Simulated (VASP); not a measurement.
# ZnCd2Se2S (R3m) in VASP: a series of runs

Runs on ZnCd2Se2S. Level: PBE. Tasks: single point.

Everything below comes from runs of VASP 6.6.1. Logs are shortened: lines on timing, memory, paths and dates and some standing lists are left out, and cuts for length are marked.

## (1) The cell of the first run

The structure is trigonal, space group R3m (No. 160). Conventional cell: a = 4.201 Å, b = 4.201 Å, c = 31.093 Å, α = 90.00°, β = 90.00°, γ = 120.00°. Zn (site symmetry 3m) has 4 Se at 2.48 to 2.54 Å within 3.3 Å. Cd (site symmetry 3m) has 1 S at 2.56 Å and 3 Se at 2.64 Å within 3.4 Å. Cd (site symmetry 3m) has 3 S at 2.57 Å and 1 Se at 2.68 Å within 3.4 Å. Se (site symmetry 3m) has 1 Zn at 2.48 Å and 3 Cd at 2.64 Å within 3.3 Å. Within 3.4 Å of Se (site symmetry 3m) lie 3 Zn at 2.54 Å and 1 Cd at 2.68 Å. S (site symmetry 3m) has 4 Cd at 2.56 to 2.57 Å within 3.4 Å.

The cell was generated, and may not be a known phase.

## (2) Single point, PBE

The input, INCAR:

```
PREC = Accurate
ENCUT = 520
EDIFF = 1E-6
ISMEAR = 0
SIGMA = 0.1
LREAL = False
LASPH = True
NELM = 80
ALGO = Normal
ISIF = 2
LWAVE = False
LCHARG = True
GGA = PE
LELF = True
LVHAR = True
NBANDS = 36
```

The input, KPOINTS:

```
Automatic mesh
0
Gamma
  6 6 6
```

The input, POSCAR:

```
ZnCd2Se2S
1.0
    2.1004302000      1.2126839000     10.3644683000
   -2.1004302000      1.2126839000     10.3644683000
    0.0000000000     -2.4253678000     10.3644683000
Zn Cd Se S
1 2 2 1
Direct
    0.2644520000      0.2644520000      0.2644520000
    0.8181040000      0.8181040000      0.8181040000
    0.0417500000      0.0417500000      0.0417500000
    0.1846060000      0.1846060000      0.1846060000
    0.9554940000      0.9554940000      0.9554940000
    0.7359120000      0.7359120000      0.7359120000
```

Potentials or basis: VASP PAW PBE potentials, release 64 (Zn, Cd, Se, S).

The run is started by

```
> cat potpaw_PBE.64/Zn/POTCAR potpaw_PBE.64/Cd/POTCAR potpaw_PBE.64/Se/POTCAR potpaw_PBE.64/S/POTCAR > POTCAR
> mpirun -np 1 vasp_std > vasp.out
```

OUTCAR:

```text
PREC = Accurate
   ENCUT = 520
   EDIFF = 1E-6
   ISMEAR = 0
   LREAL = False
   LASPH = True
   NELM = 80
   ISIF = 2
   GGA = PE

 ion  position               nearest neighbor table
   1  0.264  0.264  0.264-   4 2.48   5 2.54   5 2.54   5 2.54
   2  0.818  0.818  0.818-   6 2.56   4 2.64   4 2.64   4 2.64
   3  0.042  0.042  0.042-   6 2.57   6 2.57   6 2.57   5 2.68
   4  0.185  0.185  0.185-   1 2.48   2 2.64   2 2.64   2 2.64
   5  0.955  0.955  0.955-   1 2.54   1 2.54   1 2.54   3 2.68
   6  0.736  0.736  0.736-   2 2.56   3 2.57   3 2.57   3 2.57

  LATTYP: Found a trigonal (rhomboedric) cell.
 ALAT       =    10.6444639324
 COS(alpha) =     0.9221248468

  Lattice vectors:

 A1 = (   2.1004302000,   1.2126839000,  10.3644683000)
 A2 = (  -2.1004302000,   1.2126839000,  10.3644683000)
 A3 = (   0.0000000000,  -2.4253678000,  10.3644683000)

Analysis of symmetry for initial positions (statically):
=====================================================================
 Subroutine PRICEL returns:
 Original cell was already a primitive cell.

 Routine SETGRP: Setting up the symmetry group for a
 trigonal (rhombohedral) supercell.

 Subroutine GETGRP returns: Found  6 space group operations
 (whereof  6 operations were pure point group operations)
 out of a pool of 12 trial point group operations.

The static configuration has the point symmetry C_3v.

Analysis of symmetry for dynamics (positions and initial velocities):
=====================================================================
 Subroutine PRICEL returns:
 Original cell was already a primitive cell.

 Routine SETGRP: Setting up the symmetry group for a
 trigonal (rhombohedral) supercell.

 Subroutine GETGRP returns: Found  6 space group operations
 (whereof  6 operations were pure point group operations)
 out of a pool of 12 trial point group operations.

The dynamic configuration has the point symmetry C_3v.

 Subroutine INISYM returns: Found  6 space group operations
 (whereof  6 operations are pure point group operations),
 and found     1 'primitive' translations

----------------------------------------------------------------------------------------

                                     Primitive cell

  volume of cell :     158.3996

  direct lattice vectors                    reciprocal lattice vectors
     2.100430200  1.212683900 10.364468300     0.238046473  0.137436200  0.032161161
    -2.100430200  1.212683900 10.364468300    -0.238046473  0.137436200  0.032161161
[... 96 lines left out ...]
   NSW    =      0    number of steps for IOM
   IBRION =     -1    ionic relax: 0-MD 1-quasi-New 2-CG
   NFREE  =      0    steps in history (QN), initial steepest desc. (CG)
   ISIF   =      2    stress and relaxation
   ISYM   =      2    0-nonsym 1-usesym 2-fastsym
   POTIM  = 0.5000    time-step for ionic-motion
   TEBEG  =    0.0;   TEEND  =   0.0 temperature during run
   PSTRESS=    0.0 pullay stress
   NELECT =      54.0000    total number of electrons
   NUPDOWN=      -1.0000    fix difference up-down
   EMIN   =  10.00;   EMAX   =-10.00  energy-range for DOS
   EFERMI =   0.00;   METHOD = LEGACY
   ISMEAR =     0;   SIGMA  =   0.10  broadening in eV -4-tet -1-fermi 0-gaus
   EFERMI_NEDOS =   21; number of points for ismear=-14 and -15
   IALGO  =     38    algorithm
   IMIX   =      4    mixing-type and parameters
     AMIX     =   0.40;   BMIX     =  1.00
     AMIX_MAG =   1.60;   BMIX_MAG =  1.00
  volume/ion in A,a.u.               =      26.40       178.16
  Fermi-wavevector in a.u.,A,eV,Ry     =   1.143637  2.161160 17.795123  1.307905
  Thomas-Fermi vector in A             =   2.280331
   LORBIT       =      0    0 simple, 1 ext, 2 COOP (PROOUT), +10 PAW based schemes
   GGA     = PE    functional components
   LHFCALC =     F    Hartree Fock is set to
   AEXX    =    0.0000 exact exchange contribution
   IVDW    =     0    specifies the selected vdW correction
   LEPSILON=     F    determine dielectric tensor
   LRPA    =     F    only Hartree local field effects (RPA)
 non-spin polarized calculation
 Gauss-broadening in eV      SIGMA  =   0.10
  energy-cutoff  :      520.00
  volume of cell :      158.40
 maximum number of plane-waves:      4293
   NGX = 39   NGY = 39   NGZ = 39

 number of electron      53.9999992 magnetization

 Free energy of the ion-electron system (eV)
  ---------------------------------------------------
  ext. energy  EPLUGINS =         0.00000000
  ---------------------------------------------------
  free energy    TOTEN  =       -17.56326704 eV

  energy without entropy =      -17.56326703  energy(sigma->0) =      -17.56326703

 E-fermi :   1.4028     XC(G=0):  -8.9003

 val. band max:        1.0581329195   @ k =   0.0000   0.0000   0.0000
 cond. band min:       1.7288660921   @ k =   0.0000   0.0000   0.0000
 fundamental gap:      0.6707331726
 Fermi energy:         1.4028025640

 k-point     1 :       0.0000    0.0000    0.0000
  band No.  band energies     occupation
      1     -11.5946      2.00000
      2     -11.2123      2.00000
      3     -11.1499      2.00000
      4      -6.8691      2.00000
      5      -6.8691      2.00000
      6      -6.7636      2.00000
[... 925 lines left out ...]
     35       7.9490      0.00000
     36       8.5763      0.00000

 [... further k-points ...]

------------------------ aborting loop because EDIFF is reached ----------------------------------------

  FORCE on cell =-STRESS in cart. coord.  units (eV):
  Direction    XX          YY          ZZ          XY          YZ          ZX
  --------------------------------------------------------------------------------------
  -------------------------------------------------------------------------------------
  Total        0.2547731      0.2547731      0.2662091      0.0000000      0.0000000      0.0000000
  in kB        2.5769738      2.5769736      2.6926462      0.0000000      0.0000000      0.0000000
  external PRESSURE =       2.6155312 kB  Pullay stress =       0.0000000 kB

 VOLUME and BASIS-vectors are now :
 -----------------------------------------------------------------------------
  energy-cutoff  :      520.00
  volume of cell :      158.40
      direct lattice vectors                 reciprocal lattice vectors
     2.100430200  1.212683900 10.364468300     0.238046473  0.137436200  0.032161161
    -2.100430200  1.212683900 10.364468300    -0.238046473  0.137436200  0.032161161
     0.000000000 -2.425367800 10.364468300     0.000000000 -0.274872399  0.032161161

 POSITION                                       TOTAL-FORCE (eV/Angst)
 -----------------------------------------------------------------------------------
      0.00000      0.00000      8.22271         0.000000      0.000000      0.003164
      0.00000      0.00000     25.43764         0.000000      0.000000     -0.002153
      0.00000      0.00000      1.29815         0.000000      0.000000     -0.004105
      0.00000      0.00000      5.74003         0.000000      0.000000      0.017116
      0.00000      0.00000     29.70956         0.000000     -0.000000     -0.011066
      0.00000      0.00000     22.88201         0.000000      0.000000     -0.002956
 -----------------------------------------------------------------------------------
    total drift:                               -0.000000      0.000002     -0.001020

  FREE ENERGIE OF THE ION-ELECTRON SYSTEM (eV)
  ---------------------------------------------------
  free  energy   TOTEN  =       -17.5632670399 eV

  energy  without entropy=      -17.5632670268  energy(sigma->0) =      -17.56326703
```

stdout:

```text
POSCAR found type information on POSCAR ZnCdSeS
 POSCAR found :  4 types and       6 ions
 scaLAPACK will be used
 LDA part: xc-table for (Slater+PW92), standard interpolation
 POSCAR, INCAR and KPOINTS ok, starting setup
 FFT: planning ... GRIDC
 FFT: planning ... GRID_SOFT
 FFT: planning ... GRID
 WAVECAR not read
 entering main loop
```

Wall time 12 min (1 thread of AMD EPYC 9R45 (Zen 5), shared host); peak memory 0.99 GiB.

Results:

```
Free energy            : -17.5633 eV
Pressure               : 0.3 GPa
Largest force          : 0.017 eV/Å
Band gap on the k mesh : 0.67 eV
```

Forces in eV/Å, atoms in the order of the input:
```
Zn   0.000  0.000  0.003
Cd   0.000  0.000 -0.002
Cd   0.000  0.000 -0.004
Se   0.000  0.000  0.017
Se   0.000  0.000 -0.011
S    0.000  0.000 -0.003
```

Levels at points of the mesh, in eV from the valence-band top:
```
           k point  band 25  band 26  band 27  band 28  band 29  band 30
(0.00, 0.00, 0.00)    -0.25     0.00     0.00     0.67     2.24     2.69
(0.50, 0.00, 0.00)    -1.66    -1.27    -0.76     2.71     3.05     3.55
(0.50, 0.50, 0.00)    -1.38    -1.12    -0.90     2.57     3.32     3.43
(0.50, 0.50, 0.50)    -0.55    -0.06    -0.06     1.78     2.04     2.56
```

Caveat: semilocal functionals underestimate gaps, and a narrow one can read as zero. A k mesh can miss the band edges.

## (3) Single point, PBE

The input, INCAR:

```
PREC = Accurate ; ENCUT = 520
EDIFF = 1E-6 ; ISMEAR = 0
SIGMA = 0.02 ; LREAL = F
LASPH = T ; NELM = 80
ALGO = Normal ; ISIF = 2
LWAVE = F ; LCHARG = F
GGA = PE ; NBANDS = 36
```

The input, KPOINTS:

```
regular mesh
0
Gamma
  6 6 6
```

POSCAR: that of step 2 with these lines changed.

```diff
@@ -2,5 +2,5 @@
 1.0
-    2.1004302000      1.2126839000     10.3644683000
-   -2.1004302000      1.2126839000     10.3644683000
-    0.0000000000     -2.4253678000     10.3644683000
+    2.1004301642      1.2126839207     10.3644683000
+   -2.1004301642      1.2126839207     10.3644683000
+    0.0000000000     -2.4253678414     10.3644683000
 Zn Cd Se S
```

Potentials or basis: VASP PAW PBE potentials, release 64 (Zn, Cd, Se, S).

The run is started by

```
> cat potpaw_PBE.64/Zn/POTCAR potpaw_PBE.64/Cd/POTCAR potpaw_PBE.64/Se/POTCAR potpaw_PBE.64/S/POTCAR > POTCAR
> mpirun -np 1 vasp_std > vasp.out
```

It took 10 min on 1 thread of AMD EPYC 9R45 (Zen 5), shared host; peak memory 0.99 GiB.

It converged, with:

| Item | Value |
| --- | --- |
| Free energy | -17.5633 eV |
| Pressure | 0.3 GPa |
| Largest force | 0.017 eV/Å |
| Band gap on the k mesh | 0.67 eV |

Forces in eV/Å, atoms in the order of the input:
```
Zn   0.000  0.000  0.003
Cd   0.000  0.000 -0.002
Cd   0.000  0.000 -0.004
Se   0.000  0.000  0.017
Se   0.000  0.000 -0.011
S    0.000  0.000 -0.003
```

Levels at points of the mesh, in eV from the valence-band top:
| k point | band 23 | band 24 | band 25 | band 26 | band 27 | band 28 | band 29 | band 30 | band 31 | band 32 |
| --- | --- | --- | --- | --- | --- | --- | --- | --- | --- | --- |
| (0.00, 0.00, 0.00) | -0.69 | -0.69 | -0.25 | 0.00 | 0.00 | 0.67 | 2.24 | 2.69 | 5.78 | 5.78 |
| (0.50, 0.00, 0.00) | -1.84 | -1.83 | -1.66 | -1.27 | -0.76 | 2.71 | 3.05 | 3.55 | 4.44 | 4.76 |
| (0.50, 0.50, 0.00) | -2.00 | -1.73 | -1.38 | -1.12 | -0.90 | 2.57 | 3.32 | 3.43 | 4.35 | 5.17 |
| (0.50, 0.50, 0.50) | -0.96 | -0.55 | -0.55 | -0.06 | -0.06 | 1.78 | 2.04 | 2.56 | 5.45 | 5.77 |

Caveat: semilocal functionals underestimate gaps, and a narrow one can read as zero. A k mesh can miss the band edges.

(Part 1 of 2 ends here.)
